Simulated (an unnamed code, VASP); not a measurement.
Zr7O16: VASP beside the unnamed code

```
CELL_PARAMETERS angstrom
-7.24200 0.00000 0.00000
0.00000 7.24200 0.00000
3.62100 -3.62100 -5.28244
ATOMIC_POSITIONS crystal
Zr 0.48863 0.98959 0.97895
Zr 0.00969 0.51044 0.02098
Zr 0.99909 0.99995 0.99985
Zr 0.00127 0.99782 0.49980
Zr 0.00118 0.50196 0.49995
Zr 0.49712 0.99802 0.49996
Zr 0.49703 0.50227 0.50000
O 0.85111 0.11877 0.70364
O 0.85092 0.58517 0.70365
O 0.34699 0.07086 0.69561
O 0.34707 0.62486 0.69581
O 0.10174 0.86557 0.20502
O 0.10173 0.33956 0.20507
O 0.60992 0.86649 0.22173
O 0.61004 0.35539 0.22170
O 0.88048 0.14809 0.29619
O 0.92825 0.65203 0.30413
O 0.41421 0.14836 0.29629
O 0.37419 0.65217 0.30414
O 0.13362 0.89745 0.79480
O 0.13266 0.38903 0.77804
O 0.65950 0.89756 0.79477
O 0.64394 0.38909 0.77824
```

Change from the starting cell: Zr vacancy (site a), charge +0, atoms relaxed at the host's cell.

Alike in both runs: functional PBE; k mesh 2 × 2 × 2; occupations gaussian, width 0.01 eV; collinear spin.

The unnamed code relaxed the structure, and its values are those at the end. VASP's run is a single point on that final structure, the one shown.

```csv
,VASP,unnamed code
version,VASP 6.6.1,unnamed code
potentials or method,"VASP PAW PBE potentials, release 64 (Zr_sv, O)","scalar-relativistic, plane waves, PAW"
plane-wave cutoff (eV),520,420
valence electrons in the cell,180,180
```

The unnamed code gave:

* gap on the k mesh at the Fermi level (eV): 0.14
* least direct gap on the mesh (eV): 0.21
* rms of the force components (eV/Å): 0.003
* net moment per atom (μB): 0.17
* size of the moment on the site where the two differ most (μB): 0.65

Task: Which values does VASP return?

Result: gap on the k mesh at the Fermi level (eV): 0.15; least direct gap on the mesh (eV): 0.22; rms of the force components (eV/Å): 0.010; net moment per atom (μB): 0.17; size of the moment on the site where the two differ most (μB): 0.58.

Site moments also hang on the region over which each program counts them.

The k mesh is coarse, so the values compare programs but aren't converged.

Time and hardware:

- unnamed code: 95 s of wall time on 4 threads of an Arm Neoverse V1, started by `dft run input.yaml --threads 4 --pin off --max-ram 10240MiB --backend cpu --events-out ev --progress --plain --runs-dir out`.

Each run was timed once on a host shared with other jobs, which can slow it. The unnamed code's time covers its whole relaxation, of 7 steps. The unnamed code was a development build.
